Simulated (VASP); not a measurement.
Runs of VASP 6.6.1 on TaN. The structure is that of space group P6_3mc (No. 186), or close to it. The cells are those of the table. 

| cell | gap on the mesh (eV) | pressure (GPa) | largest force (eV/Å) |
| --- | --- | --- | --- |
| a = 3.121, b = 3.121, c = 6.298 Å, angles 90.0, 90.0, 120.0°, 4 atoms | none | (b) | 0.61 |
| a = 3.206, b = 3.206, c = 5.969 Å, angles 90.0, 90.0, 120.0°, 4 atoms | none | -6.5 | 0.80 |
| a = 3.080, b = 3.080, c = 6.216 Å, angles 90.0, 90.0, 120.0°, 4 atoms | none | (a) | 0.71 |
| a = 3.039, b = 3.039, c = 6.385 Å, angles 90.0, 90.0, 120.0°, 4 atoms | none | -2.5 | 1.25 |
| a = 3.038, b = 3.038, c = 6.644 Å, angles 90.0, 90.0, 120.0°, 4 atoms | none | -12.2 | 1.29 |

Alike in all rows: task single point; level PBEsol; potentials or basis VASP PAW PBE potentials, release 64 (Ta_pv, N); no spin polarisation; k mesh 18 × 18 × 8; cutoff (eV) 520; smearing gaussian 0.15 eV.

Question: Estimate the missing entries.

Answer: (a) -1.3; (b) -11.1.

Caveats: the PAW data sets were made with another functional, which shifts forces and pressure a little; spin-orbit coupling is left out, which moves the levels of the heavy elements; the stress differs along the axes, from -23 to -5 GPa (at least some runs); the stress differs along the axes, from -11 to 3 GPa (at least some runs); the stress differs along the axes, from -12 to 4 GPa (at least some runs); the stress differs along the axes, from -23 to 8 GPa (at least some runs); the stress differs along the axes, from -40 to 2 GPa (at least some runs).

A k mesh can miss the band edges, and the runs leave out spin-orbit coupling on Ta.

A gap of «none» marks levels without a gap at the run's occupations.

Cost: 5 timed runs behind this (PBEsol single point; inputs of 4 atoms) needed 2.5 to 3.5 min of wall time each (median 3 min), on one MPI rank of Intel Xeon 6975P-C (Granite Rapids). Launch command: `mpirun -np 1 vasp_std > vasp.out`. The hosts were shared with other jobs, which can slow a run.
